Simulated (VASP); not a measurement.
# CdHgP in VASP: a series of runs

CdHgP is run at these levels: PBE; tasks: single point.

Program: VASP 6.6.1. These are calculated values, not measurements. Logs are shortened: lines on timing, memory, paths and dates and some standing lists are left out, and cuts for length are marked.

## Step 1: The cell of the first run

It takes space group P4_2mc (No. 105, tetragonal). Conventional cell: a = 4.964 Å, b = 4.964 Å, c = 6.087 Å, α = 90.00°, β = 90.00°, γ = 90.00°. Within 3.8 Å of Cd (site symmetry 2mm) lie 4 P at 2.89 to 2.93 Å and 2 Cd at 3.04 Å and 4 Hg at 3.64 Å. Within 3.7 Å of Hg (site symmetry 2mm) lie 4 P at 2.56 to 3.47 Å and 2 Hg at 3.04 Å and 4 Cd at 3.64 Å. P (site symmetry 2mm) has 4 Hg at 2.56 to 3.47 Å and 4 Cd at 2.89 to 2.93 Å within 3.5 Å.

## Step 2: Single point, PBE

File INCAR:

```
PREC = Accurate
ENCUT = 520
EDIFF = 1E-7
ISMEAR = 0
SIGMA = 0.1
LREAL = False
LASPH = True
NELM = 80
ALGO = Normal
ISIF = 2
LWAVE = False
LCHARG = False
GGA = PE
NBANDS = 38
```

File KPOINTS:

```
Automatic mesh
0
Gamma
  8 8 6
```

File POSCAR:

```
CdHgP
1.0
    4.9635835846      0.0000000000      0.0000000000
    0.0000000000      4.9635835846      0.0000000000
    0.0000000000      0.0000000000      6.0866331372
Cd Hg P
2 2 2
Direct
    0.0000000000      0.0000000000      0.2211696135
    0.0000000000      0.0000000000      0.7211696135
    0.5000000000      0.5000000000      0.0646975758
    0.5000000000      0.5000000000      0.5646975758
    0.5000000000      0.0000000000      0.4641381900
    0.0000000000      0.5000000000      0.9641381900
```

Potentials or basis: VASP PAW PBE potentials, release 64 (Cd, Hg, P).

Command:

```sh
$ cat potpaw_PBE.64/Cd/POTCAR potpaw_PBE.64/Hg/POTCAR potpaw_PBE.64/P/POTCAR > POTCAR
$ mpirun -np 1 vasp_std > vasp.out
```

OUTCAR:

```text
PREC = Accurate
   ENCUT = 520
   EDIFF = 1E-7
   ISMEAR = 0
   LREAL = False
   LASPH = True
   NELM = 80
   ISIF = 2
   GGA = PE

 ion  position               nearest neighbor table
   1  0.000  0.000  0.221-   5 2.89   5 2.89   6 2.93   6 2.93   2 3.04   2 3.04   3 3.64   3 3.64
                             3 3.64   3 3.64
   2  0.000  0.000  0.721-   6 2.89   6 2.89   5 2.93   5 2.93   1 3.04   1 3.04   4 3.64   4 3.64
                             4 3.64   4 3.64
   3  0.500  0.500  0.065-   6 2.56   6 2.56   4 3.04   4 3.04   1 3.64   1 3.64   1 3.64   1 3.64

   4  0.500  0.500  0.565-   5 2.56   5 2.56   3 3.04   3 3.04   2 3.64   2 3.64   2 3.64   2 3.64

   5  0.500  0.000  0.464-   4 2.56   4 2.56   1 2.89   1 2.89   2 2.93   2 2.93
   6  0.000  0.500  0.964-   3 2.56   3 2.56   2 2.89   2 2.89   1 2.93   1 2.93

  LATTYP: Found a simple tetragonal cell.
 ALAT       =     4.9635835846
 C/A-ratio  =     1.2262578102

  Lattice vectors:

 A1 = (   4.9635835846,   0.0000000000,   0.0000000000)
 A2 = (   0.0000000000,   4.9635835846,   0.0000000000)
 A3 = (   0.0000000000,   0.0000000000,   6.0866331372)

Analysis of symmetry for initial positions (statically):
=====================================================================
 Subroutine PRICEL returns:
 Original cell was already a primitive cell.

 Routine SETGRP: Setting up the symmetry group for a
 simple tetragonal supercell.

 Subroutine GETGRP returns: Found  8 space group operations
 (whereof  4 operations were pure point group operations)
 out of a pool of 16 trial point group operations.

The static configuration has the point symmetry C_2v.
 The point group associated with its full space group is C_4v.

Analysis of symmetry for dynamics (positions and initial velocities):
=====================================================================
 Subroutine PRICEL returns:
 Original cell was already a primitive cell.

 Routine SETGRP: Setting up the symmetry group for a
 simple tetragonal supercell.

 Subroutine GETGRP returns: Found  8 space group operations
 (whereof  4 operations were pure point group operations)
 out of a pool of 16 trial point group operations.

The dynamic configuration has the point symmetry C_2v.
 The point group associated with its full space group is C_4v.

 Subroutine INISYM returns: Found  8 space group operations
 (whereof  4 operations are pure point group operations),
 and found     1 'primitive' translations

----------------------------------------------------------------------------------------

                                     Primitive cell

  volume of cell :     149.9574

  direct lattice vectors                    reciprocal lattice vectors
     4.963583585  0.000000000  0.000000000     0.201467344  0.000000000  0.000000000
     0.000000000  4.963583585  0.000000000     0.000000000  0.201467344  0.000000000
     0.000000000  0.000000000  6.086633137     0.000000000  0.000000000  0.164294443

  length of vectors
     4.963583585  4.963583585  6.086633137     0.201467344  0.201467344  0.164294443

  position of ions in fractional coordinates (direct lattice)
     0.000000000  0.000000000  0.221169614
     0.000000000  0.000000000  0.721169614
     0.500000000  0.500000000  0.064697576
     0.500000000  0.500000000  0.564697576
     0.500000000  0.000000000  0.464138190
     0.000000000  0.500000000  0.964138190

  ion indices of the primitive-cell ions
   primitive index   ion index
                 1           1
                 2           2
                 3           3
                 4           4
                 5           5
                 6           6

----------------------------------------------------------------------------------------

 KPOINTS: Automatic mesh

Automatic generation of k-mesh.
 Grid dimensions read from file:
 generate k-points for:    8    8    6

 Generating k-lattice:

  Cartesian coordinates                     Fractional coordinates (reciprocal lattice)
     0.025183418  0.000000000  0.000000000     0.125000000  0.000000000  0.000000000
     0.000000000  0.025183418  0.000000000     0.000000000  0.125000000  0.000000000
     0.000000000  0.000000000  0.027382407     0.000000000  0.000000000  0.166666667

  Length of vectors
     0.025183418  0.025183418  0.027382407

  Shift w.r.t. Gamma in fractional coordinates (k-lattice)
     0.000000000  0.000000000  0.000000000

 Subroutine IBZKPT returns following result:
 ===========================================

 Found     60 irreducible k-points:

 Following reciprocal coordinates:
            Coordinates               Weight
  0.000000  0.000000  0.000000      1.000000
  0.125000  0.000000  0.000000      4.000000
  0.250000  0.000000  0.000000      4.000000
  0.375000  0.000000  0.000000      4.000000
  0.500000  0.000000  0.000000      2.000000
  0.125000  0.125000  0.000000      4.000000
[... 16 lines left out ...]
  0.375000  0.125000  0.166667     16.000000
  0.500000  0.125000  0.166667      8.000000
 [... further k-points ...]
   k-points           NKPTS =     60   k-points in BZ     NKDIM =     60   number of bands    NBANDS=     38
   number of dos      NEDOS =    301   number of ions     NIONS =      6
   total plane-waves  NPLWV =  76800
   dimension x,y,z NGX =    40 NGY =   40 NGZ =   48
   dimension x,y,z NGXF=    80 NGYF=   80 NGZF=   96
   ions per type =               2   2   2
   NGX,Y,Z   is equivalent  to a cutoff of  13.40, 13.40, 13.11 a.u.
   NGXF,Y,Z  is equivalent  to a cutoff of  26.79, 26.79, 26.22 a.u.
 SYSTEM =  unknown system
   PREC   = accura    normal or accurate (medium, high low for compatibility)
   ISTART =      0    job   : 0-new  1-cont  2-samecut
   ICHARG =      2    charge: 1-file 2-atom 10-const
   ISPIN  =      1    spin polarized calculation?
   LNONCOLLINEAR =      F non collinear calculations
   LSORBIT =      F    spin-orbit coupling
   LASPH  =      T    aspherical Exc in radial PAW
   ENCUT  =  520.0 eV  38.22 Ry    6.18 a.u.   9.23  9.23 11.32*2*pi/ulx,y,z
   NELM   =     80;   NELMIN=  2; NELMDL= -5     # of ELM steps
   EDIFF  = 0.1E-06   stopping-criterion for ELM
   LREAL  =      F    real-space projection
   EDIFFG = 0.1E-05   stopping-criterion for IOM
   NSW    =      0    number of steps for IOM
   IBRION =     -1    ionic relax: 0-MD 1-quasi-New 2-CG
   NFREE  =      0    steps in history (QN), initial steepest desc. (CG)
   ISIF   =      2    stress and relaxation
   ISYM   =      2    0-nonsym 1-usesym 2-fastsym
   POTIM  = 0.5000    time-step for ionic-motion
   TEBEG  =    0.0;   TEEND  =   0.0 temperature during run
   PSTRESS=    0.0 pullay stress
   NELECT =      58.0000    total number of electrons
   NUPDOWN=      -1.0000    fix difference up-down
   EMIN   =  10.00;   EMAX   =-10.00  energy-range for DOS
   EFERMI =   0.00;   METHOD = LEGACY
   ISMEAR =     0;   SIGMA  =   0.10  broadening in eV -4-tet -1-fermi 0-gaus
   EFERMI_NEDOS =   21; number of points for ismear=-14 and -15
   IALGO  =     38    algorithm
   IMIX   =      4    mixing-type and parameters
     AMIX     =   0.40;   BMIX     =  1.00
     AMIX_MAG =   1.60;   BMIX_MAG =  1.00
  volume/ion in A,a.u.               =      24.99       168.66
  Fermi-wavevector in a.u.,A,eV,Ry     =   1.192783  2.254034 19.357445  1.422732
  Thomas-Fermi vector in A             =   2.328813
   LORBIT       =      0    0 simple, 1 ext, 2 COOP (PROOUT), +10 PAW based schemes
   GGA     = PE    functional components
   LHFCALC =     F    Hartree Fock is set to
   AEXX    =    0.0000 exact exchange contribution
   IVDW    =     0    specifies the selected vdW correction
   LEPSILON=     F    determine dielectric tensor
   LRPA    =     F    only Hartree local field effects (RPA)
 non-spin polarized calculation
 Gauss-broadening in eV      SIGMA  =   0.10
  energy-cutoff  :      520.00
  volume of cell :      149.96
 maximum number of plane-waves:      4076
 NGX is ok and might be reduce to    40
   NGX = 19   NGY = 19   NGZ = 23

 number of electron      58.0000010 magnetization

 Free energy of the ion-electron system (eV)
  ---------------------------------------------------
  ext. energy  EPLUGINS =         0.00000000
  ---------------------------------------------------
  free energy    TOTEN  =       -11.27169733 eV

  energy without entropy =      -11.26149373  energy(sigma->0) =      -11.26659553

 E-fermi :   2.8367     XC(G=0):  -9.7317

 val. band max:        2.8063374608   @ k =   0.3750   0.1250   0.0000
 cond. band min:       2.8465079868   @ k =   0.5000   0.3750   0.0000
 fundamental gap:      0.0401705260
 Fermi energy:         2.8367098527

 k-point     1 :       0.0000    0.0000    0.0000
  band No.  band energies     occupation
      1      -8.7187      2.00000
      2      -8.2168      2.00000
      3      -6.4553      2.00000
      4      -6.2319      2.00000
      5      -6.2319      2.00000
      6      -5.9206      2.00000
[... 30 lines left out ...]
     37       8.6735      0.00000
     38       8.6735      0.00000

 k-point     2 :       0.1250    0.0000    0.0000
  band No.  band energies     occupation
      1      -8.6612      2.00000
      2      -8.1876      2.00000
      3      -6.4559      2.00000
      4      -6.2343      2.00000
      5      -6.2131      2.00000
      6      -5.9174      2.00000
[... 30 lines left out ...]
     37       8.2184      0.00000
     38       8.4214      0.00000

 k-point     3 :       0.2500    0.0000    0.0000
  band No.  band energies     occupation
      1      -8.5261      2.00000
      2      -8.0928      2.00000
      3      -6.4568      2.00000
      4      -6.2397      2.00000
      5      -6.1556      2.00000
      6      -5.9097      2.00000
[... 30 lines left out ...]
     37       7.5229      0.00000
[... 781 lines left out ...]
 k-point    23 :       0.3750    0.1250    0.1667
  band No.  band energies     occupation
      1      -8.3258      2.00000
      2      -7.9226      2.00000
      3      -6.3910      2.00000
      4      -6.1847      2.00000
      5      -6.0417      2.00000
      6      -5.9056      2.00000
[... 30 lines left out ...]
     37       7.5707      0.00000
     38       8.2523      0.00000

 k-point    24 :       0.5000    0.1250    0.1667
  band No.  band energies     occupation
      1      -8.2931      2.00000
      2      -7.8258      2.00000
      3      -6.3907      2.00000
      4      -6.1837      2.00000
      5      -5.9907      2.00000
      6      -5.8879      2.00000
[... 30 lines left out ...]
     37       7.8113      0.00000
     38       8.2304      0.00000

 [... further k-points ...]

------------------------ aborting loop because EDIFF is reached ----------------------------------------

  FORCE on cell =-STRESS in cart. coord.  units (eV):
  Direction    XX          YY          ZZ          XY          YZ          ZX
  --------------------------------------------------------------------------------------
  -------------------------------------------------------------------------------------
  Total        0.2390943      0.2390943      0.2331134      0.0000000      0.0000000      0.0000000
  in kB        2.5545356      2.5545356      2.4906346      0.0000000      0.0000000      0.0000000
  external PRESSURE =       2.5332353 kB  Pullay stress =       0.0000000 kB

 VOLUME and BASIS-vectors are now :
 -----------------------------------------------------------------------------
  energy-cutoff  :      520.00
  volume of cell :      149.96
      direct lattice vectors                 reciprocal lattice vectors
     4.963583585  0.000000000  0.000000000     0.201467344  0.000000000  0.000000000
     0.000000000  4.963583585  0.000000000     0.000000000  0.201467344  0.000000000
     0.000000000  0.000000000  6.086633137     0.000000000  0.000000000  0.164294443

 POSITION                                       TOTAL-FORCE (eV/Angst)
 -----------------------------------------------------------------------------------
      0.00000      0.00000      1.34618         0.000000      0.000000     -0.000151
      0.00000      0.00000      4.38949         0.000000      0.000000     -0.000151
      2.48179      2.48179      0.39379         0.000000      0.000000      0.016786
      2.48179      2.48179      3.43711         0.000000      0.000000      0.016786
      2.48179      0.00000      2.82504         0.000000      0.000000     -0.016634
      0.00000      2.48179      5.86836         0.000000      0.000000     -0.016634
 -----------------------------------------------------------------------------------
    total drift:                               -0.000000     -0.000000      0.000791

  FREE ENERGIE OF THE ION-ELECTRON SYSTEM (eV)
  ---------------------------------------------------
  free  energy   TOTEN  =       -11.2716973255 eV

  energy  without entropy=      -11.2614937338  energy(sigma->0) =      -11.26659553
```

It took 2.2 min on 1 thread of Intel Xeon 6975P-C (Granite Rapids), shared host; peak memory 0.46 GiB.

What came out:

| Property | Result |
| --- | --- |
| Free energy | -11.2717 eV |
| Pressure | 0.3 GPa |
| Largest force | 0.017 eV/Å |
| Band gap on the k mesh | zero (bands 29 and 30 overlap by 4.19 eV) |

Forces in eV/Å, atoms in the order of the input:
```
Cd   0.000  0.000  0.000
Cd   0.000  0.000  0.000
Hg   0.000  0.000  0.017
Hg   0.000  0.000  0.017
P    0.000  0.000 -0.017
P    0.000  0.000 -0.017
```

Levels at points of the mesh, in eV from the Fermi level:
```
           k point  band 25  band 26  band 27  band 28  band 29  band 30  band 31  band 32  band 33  band 34
(0.00, 0.00, 0.00)    -3.35    -2.90    -1.93    -1.54    -1.54    -0.38    -0.30     1.25     2.55     3.38
(0.50, 0.00, 0.00)    -2.89    -2.48    -2.44    -1.80    -0.72    -0.17     1.81     2.27     2.78     3.35
(0.50, 0.50, 0.00)    -2.88    -2.53    -2.01    -2.01    -0.26    -0.17     0.51     0.51     3.73     4.17
(0.00, 0.00, 0.50)    -2.60    -2.60    -2.26    -2.26    -1.73    -1.73     0.86     0.86     3.50     3.50
(0.50, 0.00, 0.50)    -2.58    -2.27    -1.72    -1.63    -1.07    -1.03     2.72     2.83     3.10     3.71
(0.50, 0.50, 0.50)    -4.32    -4.32    -2.67    -2.67     2.46     2.46     2.52     2.52     2.99     2.99
```

Caveat: spin-orbit coupling is left out, which moves the levels of the heavy elements.

(Continued in part 2 of 2.)
